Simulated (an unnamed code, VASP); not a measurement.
## Two plane-wave programs on ZrC

```
CELL_PARAMETERS angstrom
0.00000 2.54552 2.54552
2.54552 0.00000 2.54552
2.54552 2.54552 0.00000
ATOMIC_POSITIONS crystal
Zr 0.50000 0.50000 0.50000
C 0.75000 0.75000 0.75000
```

Alike in both runs: task single point; functional r2SCAN-based global hybrid with a share of 0.5 of exact exchange; k mesh 5 × 5 × 5; occupations fermi-dirac, width 0.05 eV; no spin polarisation.

|  | VASP | unnamed code |
| --- | --- | --- |
| version | VASP 6.6.1 | unnamed code |
| potentials or method | VASP PAW PBE potentials, release 64 (Zr_sv, C) | unnamed-code PAW |
| plane-wave cutoff (eV) | 520 | 500 |
| valence electrons in the cell | 16 | 16 |

|  | VASP | unnamed code | unnamed code less VASP |
| --- | --- | --- | --- |
| gap on the k mesh at the Fermi level (eV) | 3.79 | 3.73 | -0.065 |
| least direct gap on the mesh (eV) | 3.79 | 3.73 | -0.065 |
| pressure (GPa) | -2.5 | -2.5 | -0.02 |

VASP's potentials were made for PBE, not for r2SCAN-based global hybrid.

The k mesh is coarse, so the values compare programs but aren't converged. Noted on the unnamed code's run: odd divisions of the mesh miss points on the zone boundary, where band edges often lie, so the gap on the mesh can be too wide.

Cost of the runs:

- unnamed code: 14 s of wall time on 2 threads of an Arm Neoverse V2, started by `dft run input.yaml --threads 2 --pin off --max-ram 5632MiB --backend cpu --events-out ev --progress --plain --runs-dir out`.

Each run was timed once on a host shared with other jobs, which can slow it. A time includes anything else that the run computed. The unnamed code was a development build. These times show the scale of the cost.
